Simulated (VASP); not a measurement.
Runs of VASP 6.6.1 on BaTiO3. The structure is orthorhombic, space group Amm2 (No. 38). The conventional cell has a = 3.984 Å, b = 5.674 Å, c = 5.692 Å, α = 90.00°, β = 90.00°, γ = 90.00°. Ba (site symmetry mm2) has 12 O at 2.80 to 2.89 Å and 8 Ti at 3.44 to 3.51 Å within 3.7 Å. Ti (site symmetry mm2) has 6 O at 1.95 to 2.07 Å within 2.6 Å. Within 2.6 Å of O (site symmetry mm2) lie 2 Ti at 1.99 Å. Within 2.6 Å of O (site symmetry m) lie 2 Ti at 1.95 to 2.07 Å. 

```tsv
k mesh	gap on the mesh (eV)	pressure (GPa)	largest force (eV/Å)
8 × 8 × 8	1.79	3.7	0.18
10 × 10 × 10	1.79	3.7	0.18
1 × 1 × 1	-	52.1	22.59
6 × 6 × 6	1.79	3.7	0.18
4 × 4 × 4	(a)	3.7	0.26
2 × 2 × 2	1.48	6.0	1.76
```

Alike in all rows: task single point; level PBE; potentials or basis VASP PAW PBE potentials, release 64 (Ba_sv, Ti_sv, O); no spin polarisation; cell as given; cutoff (eV) 520; smearing gaussian 0.02 eV.

Question: Estimate the missing entries.

Answer: (a) 1.78.

Caveats: some runs use coarse meshes; spin-orbit coupling is left out, which moves the levels of the heavy elements; the cell stands under pressure (at least some runs); forces of over 1 eV/Å act on the atoms, so gaps and moduli don't describe the material at rest (at least some runs).

A k mesh can miss the band edges, and the runs leave out spin-orbit coupling on Ba.

Run times: 6 timed runs behind this (PBE single point; inputs of 5 atoms) took 7 s to 2.7 min of wall time each (median 32 s), on one MPI rank of Intel Xeon 6975P-C (Granite Rapids). Launch command of the longest: `mpirun -np 1 vasp_std > vasp.out`. The hosts were shared, so the times are rough.
